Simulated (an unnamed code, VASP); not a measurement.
**MgS in VASP and in the unnamed code**

POSCAR

```
MgS
1.0
    0.0000000000      2.6526756995      2.6526756995
    2.6526756995      0.0000000000      2.6526756995
    2.6526756995      2.6526756995      0.0000000000
S Mg
1 1
Direct
    0.5000000000      0.5000000000      0.5000000000
    0.0000000000      0.0000000000      0.0000000000
```

File INCAR.step1:

```
PREC = Accurate
ENCUT = 920
ISMEAR = -1
SIGMA = 0.05
LREAL = False
LASPH = True
NELM = 120
NBANDS = 15
GGA = PE
ALGO = Normal
EDIFF = 1E-5
LWAVE = True
LCHARG = False
GGA_COMPAT = False
```

File INCAR.step2:

```
PREC = Accurate
ENCUT = 920
EDIFF = 1E-6
ISMEAR = -1
SIGMA = 0.05
LREAL = False
LASPH = True
NELM = 120
ALGO = Normal
ISIF = 2
LWAVE = False
LCHARG = True
METAGGA = R2SCAN
LMIXTAU = True
LELF = True
LVHAR = True
NBANDS = 15
ISTART = 1
GGA_COMPAT = False
```

KPOINTS

```
regular mesh
0
Gamma
  9 9 9
```

input.yaml

```yaml
crystal:
  lattice:
    - [0.0, 2.6526756995, 2.6526756995]
    - [2.6526756995, 0.0, 2.6526756995]
    - [2.6526756995, 2.6526756995, 0.0]
  atoms:
    - { symbol: S, position: [0.5, 0.5, 0.5] }
    - { symbol: Mg, position: [0.0, 0.0, 0.0] }
hamiltonian:
  xc: r2scan
  pseudopotentials: { kind: paw }
kpoints:
  mp_grid: { grid: [9, 9, 9] }
scf:
  occupations: { method: fermi_dirac, width: 0.05 }
output:
  forces: true
  stress: true
  eigenvalues: true
  write_density: true
  write_potential: true
  elf: true
  volumetric_format: npy
```

Alike in both runs: task single point; functional r2SCAN; k mesh 9 × 9 × 9; occupations fermi-dirac, width 0.05 eV; no spin polarisation.

```csv
,VASP,unnamed code
version,VASP 6.6.1,unnamed code
potentials or method,"VASP PAW PBE potentials, release 64 (S, Mg_sv)",unnamed-code PAW
plane-wave cutoff (eV),920,500
valence electrons in the cell,16,16
```

The unnamed code gave:

| Property | Result |
| --- | --- |
| gap on the k mesh at the Fermi level (eV) | 3.46 |
| least direct gap on the mesh (eV) | 4.17 |
| pressure (GPa) | -4.1 |

Task: What did VASP give for the same quantities?

Result: gap on the k mesh at the Fermi level (eV): 3.50; least direct gap on the mesh (eV): 4.19; pressure (GPa): -4.1.

VASP's potentials were made for PBE, not for r2SCAN.

Noted on the unnamed code's run: odd divisions of the mesh miss points on the zone boundary, where band edges often lie, so the gap on the mesh can be too wide.

Time and hardware:

|  | VASP | unnamed code |
| --- | --- | --- |
| wall time | not given | 1.8 s |
| run on | 1 core | 2 threads |
| processor | AMD EPYC 7R43 (Zen 3) | Arm Neoverse V1 |
| launch command | `mpirun -np 1 vasp_std > vasp.out` | `dft run input.yaml --threads 2 --pin off --max-ram 5632MiB --backend cpu --events-out ev --progress --plain --runs-dir out` |

Each run was timed once on a host shared with other jobs, which can slow it. A time includes anything else that the run computed. The unnamed code was a development build.
